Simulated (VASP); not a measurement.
Wanted: the native input for a VASP 6.6.1 run.

```yaml
Task: relaxation of shape and atoms at fixed volume
Functional: PBE
Potentials_or_basis: VASP PAW PBE potentials, release 64 (F)
Cutoff: 600 eV
k_mesh: 18 × 18 × 10
Occupations: fermi-dirac, width 0.05 eV
Spin: no spin polarisation
Dipole_correction: no
Further_INCAR_settings: ALGO = Normal; EDIFF = 1e-06; IBRION = 2; EDIFFG = -0.005; NSW = 50; ISIF = 4
```

The structure of F lies in POSCAR:

```
F
1.0
    2.1372153763      0.0000000000      0.0000000000
   -1.0686076882      1.8508828092      0.0000000000
    0.0000000000      0.0000000000      2.1458462372
F
2
Direct
    0.3333333333      0.6666666667      0.2500000000
    0.6666666667      0.3333333333      0.7500000000
```

These files were run (other wordings do the same):

INCAR

```
PREC = Accurate
ENCUT = 600
EDIFF = 1E-6
ISMEAR = -1
SIGMA = 0.05
LREAL = False
LASPH = True
NELM = 80
ALGO = Normal
ISIF = 4
LWAVE = False
LCHARG = False
GGA = PE
IBRION = 2
NSW = 50
EDIFFG = -0.005
```

KPOINTS

```
regular mesh
0
Gamma
  18 18 10
```

Potentials or basis: VASP PAW PBE potentials, release 64 (F).

Run with:

```sh
$ cat potpaw_PBE.64/F/POTCAR > POTCAR
$ mpirun -np 1 vasp_std > vasp.out
```

It gave:

* Energy gained by relaxing: 758.9 meV/atom
* Ionic steps: 6
* Pressure after relaxing: 421.1 GPa
* Band gap on the k mesh: zero (bands 7 and 8 overlap by 4.34 eV)

Caveat: a cell axis changed by over 15 % at a fixed basis, so the end point is rough.

Run time: 38 s on 1 thread of Intel(R) Xeon(R) Platinum 8488C (Sapphire Rapids) (shared host), peak memory 0.13 GiB.
